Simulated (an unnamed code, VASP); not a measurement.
## Al2O3: VASP beside the unnamed code

```
Al O
1.0
     2.36435    1.36506    4.29655
    -2.36435    1.36506    4.29655
     0.00000   -2.73012    4.29655
Al O
4 6
Direct
  0.35198 0.35198 0.35198
  0.14802 0.14802 0.14802
  0.64802 0.64802 0.64802
  0.85198 0.85198 0.85198
  0.55583 0.94417 0.25000
  0.25000 0.55583 0.94417
  0.94417 0.25000 0.55583
  0.44417 0.05583 0.75000
  0.75000 0.44417 0.05583
  0.05583 0.75000 0.44417
```

Alike in both runs: functional LDA; k mesh 6 × 6 × 6; occupations gaussian, width 0.02 eV; no spin polarisation.

The unnamed code relaxed the structure, and its values are those at the end. VASP's run is a single point on that final structure, the one shown.

```csv
,VASP,unnamed code
version,VASP 6.6.1,unnamed code
potentials or method,"VASP PAW LDA potentials, release 64 (Al, O), cutoff 520 eV","scalar-relativistic, plane waves, PAW"
valence electrons in the cell,48,48
```

```tsv
	VASP	unnamed code	unnamed code less VASP
gap on the k mesh at the Fermi level (eV)	6.45	6.44	-0.007
least direct gap on the mesh (eV)	6.45	6.44	-0.007
pressure (GPa)	1.0	0.0	-0.96
```

LDA's correlation is that of Perdew and Zunger in VASP and of Perdew and Wang (1992) in the unnamed code.

Run times:

|  | VASP | unnamed code |
| --- | --- | --- |
| wall time | not given | 10 s |
| run on | 1 core | 8 threads |
| processor | Intel Xeon Platinum 8259CL (Skylake/Cascade Lake) | Intel Xeon Platinum 8259CL (Skylake/Cascade Lake) |
| launch command | `mpirun -np 1 vasp_std > vasp.out` | `dft run input.yaml --threads 8 --pin off --max-ram 22528MiB --backend cpu --events-out ev --progress --plain --runs-dir out` |

Each time is that of a single run on a shared host, so it is rough. The unnamed code's time covers its whole relaxation, of 8 steps. The unnamed code was a development build.
